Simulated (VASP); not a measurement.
Write the native input for VASP 6.6.1 that does the following.

```yaml
Task: single point
Functional: PBE
Potentials_or_basis: VASP PAW PBE potentials, release 64 (Al, C, H)
Cutoff: 520 eV
k_mesh: 3 × 3 × 1
Occupations: fermi-dirac, width 0.05 eV
Spin: no spin polarisation
Dipole_correction: no
Further_INCAR_settings: ALGO = Normal; EDIFF = 1e-06; NBANDS = 36; NELMDL = -8
```

The structure of Al12H3C lies in POSCAR:

```
Al12H3C
1.0
    5.7275650000      0.0000000000      0.0000000000
    2.8637820000      4.9602170000      0.0000000000
    0.0000000000      0.0000000000     16.6765370000
Al C H
12 1 3
Direct
    0.1666666208      0.1666667003      0.0599644878
    0.6666667081      0.1666667003      0.0599644878
    0.1666666712      0.6666665995      0.0599644878
    0.6666667585      0.6666665995      0.0599644878
   -0.1555549575      0.3240805795      0.2006760756
    0.3431775852      0.3256155930      0.2023918995
   -0.1580763747      0.8264154572      0.2038396821
    0.3451036688      0.8253705433      0.2036419192
    0.0164737114     -0.0103049927      0.3413029935
    0.5188419023     -0.0205297470      0.3695978967
    0.0135113430      0.4844767880      0.3404428030
    0.5208554576      0.4805870388      0.3404381857
    0.5187231208     -0.0138747962      0.4903533629
    0.7018734304     -0.0148529792      0.5104199391
    0.3413373697      0.1696847134      0.5129879783
    0.5177543434     -0.1906977054      0.5150066827
```

The input as run:

INCAR

```
SYSTEM = Al12H3C
PREC = Accurate ; ENCUT = 520
EDIFF = 1E-6 ; ISMEAR = -1
SIGMA = 0.05 ; LREAL = .FALSE.
LASPH = .TRUE. ; NELM = 120
ALGO = Normal ; ISIF = 2
LWAVE = .FALSE. ; LCHARG = .FALSE.
GGA = PE ; NBANDS = 36
GGA_COMPAT = .FALSE. ; NELMDL = -8
```

KPOINTS

```
regular mesh
0
G
  3 3 1
  0 0 0
```

Potentials or basis: VASP PAW PBE potentials, release 64 (Al, C, H).

Run with:

```bash
$ cat potpaw_PBE.64/Al/POTCAR potpaw_PBE.64/C/POTCAR potpaw_PBE.64/H/POTCAR > POTCAR
$ mpirun -np 1 vasp_std > vasp.out
```

It gave:

| Property | Result |
| --- | --- |
| Largest force | 0.150 eV/Å |
| Band gap on the k mesh | zero (an odd number of electrons rules out a gap without spin polarisation) |

Caveat: the k points lie up to 0.42 Å⁻¹ apart, too coarse for converged energies and pressures of a metal; there is no dipole correction, which matters where the two faces differ.

Wall time 5.1 min on 1 thread of Intel(R) Xeon(R) Processor (Emerald Rapids), on a shared host, peak memory 0.63 GiB.
